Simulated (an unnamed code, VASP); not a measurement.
**Two plane-wave programs on AlAs**

INCAR

```
PREC = Accurate
ENCUT = 500
EDIFF = 1E-6
ISMEAR = 0
SIGMA = 0.05
LREAL = False
LASPH = True
NELM = 120
ALGO = Normal
ISIF = 2
LWAVE = False
LCHARG = False
GGA = PS
NBANDS = 11
GGA_COMPAT = False
```

KPOINTS

```
regular mesh
0
Gamma
  8 8 8
```

Contents of POSCAR:

```
AlAs
1.0
    0.0000000000      2.8304000000      2.7596400000
    2.8304000000      0.0000000000      2.7596400000
    2.8304000000      2.8304000000      0.0000000000
Al As
1 1
Direct
    0.0000000000      0.0000000000      0.0000000000
    0.7500000000      0.7500000000      0.7500000000
```

Input for the unnamed code:

```yaml
crystal:
  lattice:
    - [0.0, 2.8304, 2.75964]
    - [2.8304, 0.0, 2.75964]
    - [2.8304, 2.8304, 0.0]
  atoms:
    - { symbol: Al, position: [0.0, 0.0, 0.0] }
    - { symbol: As, position: [0.75, 0.75, 0.75] }
basis:
  ecutwfc: 420
kpoints:
  mp_grid: { grid: [8, 8, 8] }
hamiltonian:
  xc: pbesol
scf:
  occupations: { method: gaussian, width: 0.05 }
output:
  forces: true
  stress: true
  eigenvalues: true
```

Change from the starting cell: strain +0.000 along x and y, -0.025 along z, atoms carried along.

Alike in both runs: task single point; functional PBEsol; k mesh 8 × 8 × 8; occupations gaussian, width 0.05 eV; no spin polarisation.

```csv
,VASP,unnamed code
version,VASP 6.6.1,unnamed code
potentials or method,"VASP PAW PBE potentials, release 64 (Al, As), cutoff 500 eV","scalar-relativistic, plane waves, PAW"
valence electrons in the cell,8,18
```

|  | VASP | unnamed code | unnamed code less VASP |
| --- | --- | --- | --- |
| gap on the k mesh at the Fermi level (eV) | 1.11 | 1.13 | +0.013 |
| least direct gap on the mesh (eV) | 2.09 | 2.08 | -0.019 |
| pressure (GPa) | 2.8 | 2.5 | -0.31 |
| traceless stress, the component that is largest in VASP (GPa) | 0.82 | 0.83 | +0.007 |

VASP's potentials were made for PBE, not for PBEsol. VASP's potentials hold 8 valence electrons a cell and the unnamed code's 18, so a difference there can come from the potentials and not from the codes.
